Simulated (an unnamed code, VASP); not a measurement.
Lu: VASP beside the unnamed code

INCAR

```
PREC = Accurate
ENCUT = 520
EDIFF = 1E-6
ISMEAR = -1
SIGMA = 0.1
LREAL = F
LASPH = T
NELM = 80
ALGO = Normal
ISIF = 2
LWAVE = F
LCHARG = F
GGA = B5
ALDAX = 1.0
AGGAX = 1.0
AGGAC = 1.0
ALDAC = 0.0
NBANDS = 32
```

File KPOINTS:

```
regular mesh
0
Gamma
  8 8 8
```

Contents of POSCAR:

```
Lu
1.0
    0.0000000000      3.9547394058      3.9547394058
    3.9547394058      0.0000000000      3.9547394058
    3.9547394058      3.9547394058      0.0000000000
Lu
2
Direct
    0.1250000000      0.1250000000      0.1250000000
    0.8750000000      0.8750000000      0.8750000000
```

Input for the unnamed code:

```yaml
crystal:
  lattice:
    - [0.0, 3.9547394058, 3.9547394058]
    - [3.9547394058, 0.0, 3.9547394058]
    - [3.9547394058, 3.9547394058, 0.0]
  atoms:
    - { symbol: Lu, position: [0.125, 0.125, 0.125] }
    - { symbol: Lu, position: [0.875, 0.875, 0.875] }
hamiltonian:
  xc: blyp
  pseudopotentials:
    kind: paw
    paw:
      Lu: "pseudopotentials/Lu.paw"
basis:
  ecutwfc: 420
  fft_grid_basis: typed
kpoints:
  mp_grid: { grid: [8, 8, 8], shift: [0, 0, 0] }
magnetization:
  spin_polarized: false
scf:
  occupations: { method: fermi_dirac, width: 0.1 }
  lower_state_search: "off"
output:
  stress: true
```

Alike in both runs: task single point; functional BLYP; k mesh 8 × 8 × 8; occupations fermi-dirac, width 0.1 eV; no spin polarisation.

|  | VASP | unnamed code |
| --- | --- | --- |
| version | VASP 6.6.1 | unnamed code |
| potentials or method | VASP PAW PBE potentials, release 64 (Lu) | plane waves (420 eV) with PAW, scalar-relativistic |
| plane-wave cutoff (eV) | 520 | 420 |
| valence electrons in the cell | 50 | 50 |

```tsv
	VASP	unnamed code	unnamed code less VASP
pressure (GPa)	-1.0	-1.1	-0.06
```

VASP's potentials were made for PBE, not for BLYP.

Spin-orbit coupling is off throughout.

Time and hardware:

- unnamed code: 2.5 s of wall time on 2 threads of an Intel Xeon 6975P-C (Granite Rapids).

Each time is that of a single run on a shared host, so it is rough. A run may also have computed things that aren't shown. The unnamed code was a development build. These times show the scale of the cost.
